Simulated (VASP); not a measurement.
# Be (P6_3/mmc) in VASP: notebook

Be is run at these levels: PBE; tasks: single point, relaxation of shape and atoms at fixed volume.

Program: VASP 6.6.1. These are calculated values, not measurements. Logs are shortened: lines on timing, memory, paths and dates and some standing lists are left out, and cuts for length are marked.

### 1 The cell of the first run

It takes space group P6_3/mmc (No. 194, hexagonal). The conventional cell has a = 2.332 Å, b = 2.332 Å, c = 3.660 Å, α = 90.00°, β = 90.00°, γ = 120.00°. Within 3.0 Å of Be (site symmetry -6m2) lie 12 Be at 2.27 to 2.33 Å.

### 2 Single point, PBE (8.62 Å³/atom)

INCAR reads:

```
PREC = Accurate
ENCUT = 600
EDIFF = 1E-6
ISMEAR = 1
SIGMA = 0.2
LREAL = False
LASPH = True
NELM = 120
ALGO = Normal
ISIF = 2
LWAVE = False
LCHARG = False
GGA = PE
NBANDS = 9
GGA_COMPAT = False
```

KPOINTS reads:

```
Automatic mesh
0
Gamma
  21 21 12
```

POSCAR reads:

```
Be
1.0
    2.3321177839      0.0000000000      0.0000000000
   -1.1660588920      2.0196732455      0.0000000000
    0.0000000000      0.0000000000      3.6597996836
Be
2
Direct
    0.3333333333      0.6666666667      0.2500000000
    0.6666666667      0.3333333333      0.7500000000
```

Potentials or basis: VASP PAW PBE potentials, release 64 (Be).

Launch:

```sh
$ cat potpaw_PBE.64/Be/POTCAR > POTCAR
$ mpirun -np 1 vasp_std > vasp.out
```

OUTCAR:

```text
PREC = Accurate
   ENCUT = 600
   EDIFF = 1E-6
   ISMEAR = 1
   LREAL = False
   LASPH = True
   NELM = 120
   ISIF = 2
   GGA = PE

 ion  position               nearest neighbor table
   1  0.333  0.667  0.250-   2 2.27   2 2.27   2 2.27   2 2.27   2 2.27   2 2.27
   2  0.667  0.333  0.750-   1 2.27   1 2.27   1 2.27   1 2.27   1 2.27   1 2.27

  LATTYP: Found a hexagonal cell.
 ALAT       =     2.3321177839
 C/A-ratio  =     1.5693031068

  Lattice vectors:

 A1 = (   2.3321177839,   0.0000000000,   0.0000000000)
 A2 = (  -1.1660588920,   2.0196732455,   0.0000000000)
 A3 = (   0.0000000000,   0.0000000000,   3.6597996836)

Analysis of symmetry for initial positions (statically):
=====================================================================
 Subroutine PRICEL returns:
 Original cell was already a primitive cell.

 Routine SETGRP: Setting up the symmetry group for a
 hexagonal supercell.

 Subroutine GETGRP returns: Found 24 space group operations
 (whereof 12 operations were pure point group operations)
 out of a pool of 24 trial point group operations.

The static configuration has the point symmetry D_3d.
 The point group associated with its full space group is D_6h.

Analysis of symmetry for dynamics (positions and initial velocities):
=====================================================================
 Subroutine PRICEL returns:
 Original cell was already a primitive cell.

 Routine SETGRP: Setting up the symmetry group for a
 hexagonal supercell.

 Subroutine GETGRP returns: Found 24 space group operations
 (whereof 12 operations were pure point group operations)
 out of a pool of 24 trial point group operations.

The dynamic configuration has the point symmetry D_3d.
 The point group associated with its full space group is D_6h.

 Subroutine INISYM returns: Found 24 space group operations
 (whereof 12 operations are pure point group operations),
 and found     1 'primitive' translations

----------------------------------------------------------------------------------------

                                     Primitive cell

  volume of cell :      17.2381

  direct lattice vectors                    reciprocal lattice vectors
     2.332117784  0.000000000  0.000000000     0.428794809  0.247564798  0.000000000
    -1.166058892  2.019673245  0.000000000     0.000000000  0.495129597  0.000000000
     0.000000000  0.000000000  3.659799684     0.000000000  0.000000000  0.273238998

  length of vectors
     2.332117784  2.332117784  3.659799684     0.495129597  0.495129597  0.273238998

[... 88 lines left out ...]
   POTIM  = 0.5000    time-step for ionic-motion
   TEBEG  =    0.0;   TEEND  =   0.0 temperature during run
   PSTRESS=    0.0 pullay stress
   NELECT =       4.0000    total number of electrons
   NUPDOWN=      -1.0000    fix difference up-down
   EMIN   =  10.00;   EMAX   =-10.00  energy-range for DOS
   EFERMI =   0.00;   METHOD = LEGACY
   ISMEAR =     1;   SIGMA  =   0.20  broadening in eV -4-tet -1-fermi 0-gaus
   EFERMI_NEDOS =   21; number of points for ismear=-14 and -15
   IALGO  =     38    algorithm
   IMIX   =      4    mixing-type and parameters
     AMIX     =   0.40;   BMIX     =  1.00
     AMIX_MAG =   1.60;   BMIX_MAG =  1.00
  volume/ion in A,a.u.               =       8.62        58.16
  Fermi-wavevector in a.u.,A,eV,Ry     =   1.006001  1.901067 13.769620  1.012039
  Thomas-Fermi vector in A             =   2.138716
   LORBIT       =      0    0 simple, 1 ext, 2 COOP (PROOUT), +10 PAW based schemes
   GGA     = PE    functional components
   LHFCALC =     F    Hartree Fock is set to
   AEXX    =    0.0000 exact exchange contribution
   IVDW    =     0    specifies the selected vdW correction
   LEPSILON=     F    determine dielectric tensor
   LRPA    =     F    only Hartree local field effects (RPA)
 non-spin polarized calculation
 Methfessel and Paxton  Order N= 1 SIGMA  =   0.20
  energy-cutoff  :      600.00
  volume of cell :       17.24
 maximum number of plane-waves:       590
 NGX is ok and might be reduce to    20

 number of electron       4.0000000 magnetization

 Free energy of the ion-electron system (eV)
  ---------------------------------------------------
  ext. energy  EPLUGINS =         0.00000000
  ---------------------------------------------------
  free energy    TOTEN  =        -7.48805189 eV

  energy without entropy =       -7.48695830  energy(sigma->0) =       -7.48768736

 E-fermi :   6.3792     XC(G=0): -10.3252

 val. band max:        6.3717180011   @ k =   0.3333   0.2857   0.0000
 cond. band min:       6.3926124604   @ k =   0.2857   0.2857   0.0000
 fundamental gap:      0.0208944593
 Fermi energy:         6.3792154114

 k-point     1 :       0.0000    0.0000    0.0000
  band No.  band energies     occupation
      1      -4.5411      2.00000
      2       2.2268      2.00000
      3       7.2283     -0.00000
      4      21.2153      0.00000
      5      21.2153      0.00000
      6      23.9103      0.00000
      7      23.9103      0.00000
      8      25.9066      0.00000
      9      32.0106      0.00000
[... 265 lines left out ...]
 k-point    24 :       0.1905    0.0952    0.0000
  band No.  band energies     occupation
      1      -2.7754      2.00000
      2       4.4610      2.00000
      3       7.6482     -0.00000
      4      13.9469      0.00000
      5      16.0354      0.00000
      6      21.6075      0.00000
      7      22.1573      0.00000
      8      23.1064      0.00000
      9      26.8158      0.00000

 [... further k-points ...]

------------------------ aborting loop because EDIFF is reached ----------------------------------------

  FORCE on cell =-STRESS in cart. coord.  units (eV):
  Direction    XX          YY          ZZ          XY          YZ          ZX
  --------------------------------------------------------------------------------------
  -------------------------------------------------------------------------------------
  Total       -0.9741176     -0.9741176     -0.9721223      0.0000000      0.0000000      0.0000000
  in kB      -90.5384542    -90.5384542    -90.3530044      0.0000000      0.0000000      0.0000000
  external PRESSURE =     -90.4766376 kB  Pullay stress =       0.0000000 kB

 VOLUME and BASIS-vectors are now :
 -----------------------------------------------------------------------------
  energy-cutoff  :      600.00
  volume of cell :       17.24
      direct lattice vectors                 reciprocal lattice vectors
     2.332117784  0.000000000  0.000000000     0.428794809  0.247564798  0.000000000
    -1.166058892  2.019673245  0.000000000     0.000000000  0.495129597  0.000000000
     0.000000000  0.000000000  3.659799684     0.000000000  0.000000000  0.273238998

 POSITION                                       TOTAL-FORCE (eV/Angst)
 -----------------------------------------------------------------------------------
     -0.00000      1.34645      0.91495         0.000000     -0.000000      0.000000
      1.16606      0.67322      2.74485        -0.000000      0.000000      0.000000
 -----------------------------------------------------------------------------------
    total drift:                                0.000000     -0.000000      0.000000

  FREE ENERGIE OF THE ION-ELECTRON SYSTEM (eV)
  ---------------------------------------------------
  free  energy   TOTEN  =        -7.4880518852 eV

  energy  without entropy=       -7.4869583046  energy(sigma->0) =       -7.48768736
```

Run time: 31 s. Hardware: 1 thread of Intel Xeon 8481C, shared host; peak memory 0.17 GiB.

Results:

```yaml
Free_energy: -7.4881 eV
Pressure: -9.0 GPa
Band_gap_on_the_k_mesh: zero (bands 2 and 3 overlap by 2.01 eV)
```

Caveat: the cell stands under tension.

### 3 Relaxation of shape and atoms at fixed volume, PBE (8.14 Å³/atom)

This run uses another cell than the first one, of 8.14 Å³/atom.

INCAR reads:

```
SYSTEM = Be
  PREC = Accurate
  ENCUT = 600
  EDIFF = 1E-7
  ISMEAR = 1
  SIGMA = 0.2
  LREAL = .False.
  LASPH = .True.
  NELM = 120
  ALGO = Normal
  ISIF = 4
  LWAVE = .False.
  LCHARG = .False.
  GGA = PE
  IBRION = 2
  NSW = 50
  EDIFFG = -0.01
  GGA_COMPAT = .False.
  NELMIN = 4
```

KPOINTS reads:

```
Automatic mesh
0
Gamma
  21 21 12
  0 0 0
```

POSCAR reads:

```
Be
1.0
    2.2851459958      0.0000000000      0.0000000000
   -1.1425729979      1.9789944837      0.0000000000
    0.0000000000      0.0000000000      3.6019783625
Be
2
Direct
    0.3333333333      0.6666666667      0.2500000000
    0.6666666667      0.3333333333      0.7500000000
```

Potentials or basis: VASP PAW PBE potentials, release 64 (Be).

Launch:

```sh
$ cat potpaw_PBE.64/Be/POTCAR > POTCAR
$ mpirun -np 1 vasp_std > vasp.out
```

OUTCAR:

```text
SYSTEM = Be
   PREC = Accurate
   ENCUT = 600
   EDIFF = 1E-7
   ISMEAR = 1
   LREAL = .False.
   LASPH = .True.
   NELM = 120
   ISIF = 4
   GGA = PE
   IBRION = 2
   NSW = 50
   EDIFFG = -0.01
   NELMIN = 4

 ion  position               nearest neighbor table
   1  0.333  0.667  0.250-   2 2.23   2 2.23   2 2.23   2 2.23   2 2.23   2 2.23
   2  0.667  0.333  0.750-   1 2.23   1 2.23   1 2.23   1 2.23   1 2.23   1 2.23

  LATTYP: Found a hexagonal cell.
 ALAT       =     2.2851459958
 C/A-ratio  =     1.5762574335

  Lattice vectors:

 A1 = (   2.2851459958,   0.0000000000,   0.0000000000)
 A2 = (  -1.1425729979,   1.9789944837,   0.0000000000)
 A3 = (   0.0000000000,   0.0000000000,   3.6019783625)

Analysis of symmetry for initial positions (statically):
=====================================================================
 Subroutine PRICEL returns:
 Original cell was already a primitive cell.

 Routine SETGRP: Setting up the symmetry group for a
 hexagonal supercell.

[... 215 lines left out ...]
 E-fermi :   6.8316     XC(G=0): -10.5083

 val. band max:        6.8278842845   @ k =   0.3333   0.2857   0.0833
 cond. band min:       6.8339400702   @ k =   0.3333   0.0476   0.0000
 fundamental gap:      0.0060557857
 Fermi energy:         6.8316424690

 k-point     1 :       0.0000    0.0000    0.0000
  band No.  band energies     occupation
      1      -4.4040      2.00000
      2       2.4488      2.00000
      3       7.7978     -0.00000
      4      22.4093      0.00000
      5      22.4093      0.00000
      6      25.1972      0.00000
[... 199 lines left out ...]
 k-point    24 :       0.1905    0.0952    0.0000
  band No.  band energies     occupation
      1      -2.5945      2.00000
      2       4.7792      2.00000
      3       8.1527     -0.00000
      4      14.7959      0.00000
      5      17.0105      0.00000
      6      22.7143      0.00000

 [... further k-points ...]

------------------------ aborting loop because EDIFF is reached ----------------------------------------

  FORCE on cell =-STRESS in cart. coord.  units (eV):
  Direction    XX          YY          ZZ          XY          YZ          ZX
  --------------------------------------------------------------------------------------
  -------------------------------------------------------------------------------------
  Total       -0.3347493     -0.3347493     -0.3434013     -0.0000000      0.0000000      0.0000000
  in kB      -32.9253652    -32.9253652    -33.7763655     -0.0000000      0.0000000      0.0000000
  external PRESSURE =     -33.2090320 kB  Pullay stress =       0.0000000 kB

 VOLUME and BASIS-vectors are now :
 -----------------------------------------------------------------------------
  energy-cutoff  :      600.00
  volume of cell :       16.29
      direct lattice vectors                 reciprocal lattice vectors
     2.285963901  0.000000000  0.000000000     0.437452227  0.252563161  0.000000000
    -1.142981951  1.979702810  0.000000000    -0.000000000  0.505126322  0.000000000
    -0.000000000 -0.000000000  3.599401287    -0.000000000 -0.000000000  0.277823982

 POSITION                                       TOTAL-FORCE (eV/Angst)
 -----------------------------------------------------------------------------------
     -0.00000      1.31980      0.89985        -0.000000      0.000000      0.000000
      1.14298      0.65990      2.69955         0.000000     -0.000000      0.000000
 -----------------------------------------------------------------------------------
    total drift:                                0.000000     -0.000000      0.000000

  FREE ENERGIE OF THE ION-ELECTRON SYSTEM (eV)
  ---------------------------------------------------
  free  energy   TOTEN  =        -7.5254249852 eV

  energy  without entropy=       -7.5243909836  energy(sigma->0) =       -7.52508032

 reached required accuracy - stopping structural energy minimisation
```

OSZICAR:

```text
N       E                     dE             d eps       ncg     rms          rms(c)
DAV:   1    -0.182063258714E+01   -0.18206E+01   -0.19490E+03  4068   0.614E+02
DAV:   2    -0.754518420708E+01   -0.57246E+01   -0.54369E+01  6264   0.706E+01
DAV:   3    -0.758477796304E+01   -0.39594E-01   -0.39065E-01  5502   0.520E+00
DAV:   4    -0.758481863783E+01   -0.40675E-04   -0.40674E-04  5802   0.153E-01
DAV:   5    -0.758481865557E+01   -0.17741E-07   -0.18043E-07  5430   0.228E-03    0.118E+00
DAV:   6    -0.754266858471E+01    0.42150E-01   -0.53401E-03  4782   0.109E+00    0.723E-01
DAV:   7    -0.752542838139E+01    0.17240E-01   -0.60223E-03  4686   0.115E+00    0.256E-02
DAV:   8    -0.752540687029E+01    0.21511E-04   -0.13160E-05  6024   0.453E-02    0.880E-03
DAV:   9    -0.752540616884E+01    0.70145E-06   -0.25289E-06  5076   0.204E-02    0.941E-04
DAV:  10    -0.752540598313E+01    0.18571E-06   -0.69569E-09  4818   0.997E-04    0.266E-04
DAV:  11    -0.752540585181E+01    0.13132E-06   -0.31561E-09  2622   0.747E-04    0.656E-06
DAV:  12    -0.752540584763E+01    0.41891E-08   -0.15959E-10  2706   0.174E-04
   1 F= -.75254058E+01 E0= -.75250635E+01  d E =-.752541E+01
       N       E                     dE             d eps       ncg     rms          rms(c)
DAV:   1    -0.752542514146E+01   -0.19290E-04   -0.17767E-04  5136   0.891E-02    0.500E-03
DAV:   2    -0.752542504535E+01    0.96106E-07   -0.83199E-07  5004   0.867E-03    0.305E-03
DAV:   3    -0.752542498504E+01    0.60316E-07   -0.82188E-08  4854   0.180E-03    0.448E-05
DAV:   4    -0.752542498518E+01   -0.14516E-09   -0.88711E-10  2640   0.308E-04
   2 F= -.75254250E+01 E0= -.75250803E+01  d E =-.191376E-04
```

Wall time 36 s (1 thread of Intel Xeon (Emerald Rapids), shared host); peak memory 0.15 GiB.

Results:

```yaml
Free_energy: -7.5254 eV
Energy_gained_by_relaxing: 0.0 meV/atom
Ionic_steps: 2
Pressure_after_relaxing: -3.3 GPa
Band_gap_on_the_k_mesh: zero (bands 2 and 3 overlap by 2.06 eV)
```

Stress tensor (GPa, compression positive):
```
-3.29  0.00  0.00
 0.00 -3.29  0.00
 0.00  0.00 -3.38
```

Final structure:
```cif
data_structure
_symmetry_space_group_name_H-M 'P 1'
_symmetry_Int_Tables_number 1
_cell_length_a 2.2860
_cell_length_b 2.2860
_cell_length_c 3.5994
_cell_angle_alpha 90.000
_cell_angle_beta 90.000
_cell_angle_gamma 120.000
_cell_volume 16.29
loop_
_atom_site_label
_atom_site_type_symbol
_atom_site_fract_x
_atom_site_fract_y
_atom_site_fract_z
_atom_site_occupancy
Be1 Be 0.33333 0.66667 0.25000 1
Be2 Be 0.66667 0.33333 0.75000 1
```

### 4 Single point, PBE (7.20 Å³/atom)

This run uses another cell than the first one, of 7.20 Å³/atom.

INCAR reads:

```
SYSTEM = Be
PREC = Accurate
ENCUT = 600
EDIFF = 1E-6
ISMEAR = 1
SIGMA = 0.2
LREAL = .False.
LASPH = .True.
NELM = 120
ALGO = Normal
ISIF = 2
LWAVE = .False.
LCHARG = .False.
GGA = PE
NBANDS = 9
GGA_COMPAT = .False.
```

KPOINTS reads:

```
regular mesh
0
Gamma
  21 21 12
  0 0 0
```

POSCAR reads:

```
Be
1.0
    2.1898886255      0.0000000000      0.0000000000
   -1.0949443128      1.8964991812      0.0000000000
    0.0000000000      0.0000000000      3.4652064609
Be
2
Direct
    0.3333333333      0.6666666667      0.2500000000
    0.6666666667      0.3333333333      0.7500000000
```

Launch:

```sh
$ cat potpaw_PBE.64/Be/POTCAR > POTCAR
$ mpirun -np 1 vasp_std > vasp.out
```

Wall time 27 s (1 thread of Intel Xeon 8481C, shared host); peak memory 0.16 GiB.

Results (log left out):

```
Free energy            : -7.4726 eV
Pressure               : 13.7 GPa
Band gap on the k mesh : zero (bands 2 and 3 overlap by 2.18 eV)
```

Stress tensor (GPa, compression positive):
```
13.69  0.00  0.00
 0.00 13.69  0.00
 0.00  0.00 13.84
```

Levels at points of the mesh, in eV from the Fermi level:
| k point | band 1 | band 2 | band 3 | band 4 | band 5 | band 6 |
| --- | --- | --- | --- | --- | --- | --- |
| (0.00, 0.00, 0.00) | -11.93 | -4.89 | 1.31 | 17.27 | 17.27 | 20.29 |
| (0.00, 0.00, 0.50) | -9.70 | -9.70 | 11.31 | 11.31 | 19.04 | 19.04 |

Caveat: the cell stands under pressure.

### 5 Overview

| task | cell | gap on the mesh (eV) | pressure (GPa) |
| --- | --- | --- | --- |
| single point | a = 2.332, b = 2.332, c = 3.660 Å, angles 90.0, 90.0, 120.0°, 2 atoms | none | -9.0 |
| relaxation of shape and atoms at fixed volume | relaxed from a = 2.285, b = 2.285, c = 3.602 Å, angles 90.0, 90.0, 120.0°, 2 atoms | none | -3.3 |
| single point | a = 2.190, b = 2.190, c = 3.465 Å, angles 90.0, 90.0, 120.0°, 2 atoms | none | 13.7 |

Alike in all rows: level PBE; potentials or basis VASP PAW PBE potentials, release 64 (Be); no spin polarisation; k mesh 21 × 21 × 12; cutoff (eV) 600; smearing methfessel-paxton 0.2 eV.

Caveats: the cell stands under tension (at least some runs); the cell stands under pressure (at least some runs).

Absolute energies hang on the potentials; compare differences alone.

The gap in the log of VASP goes by the Fermi energy; the results here count the filled bands.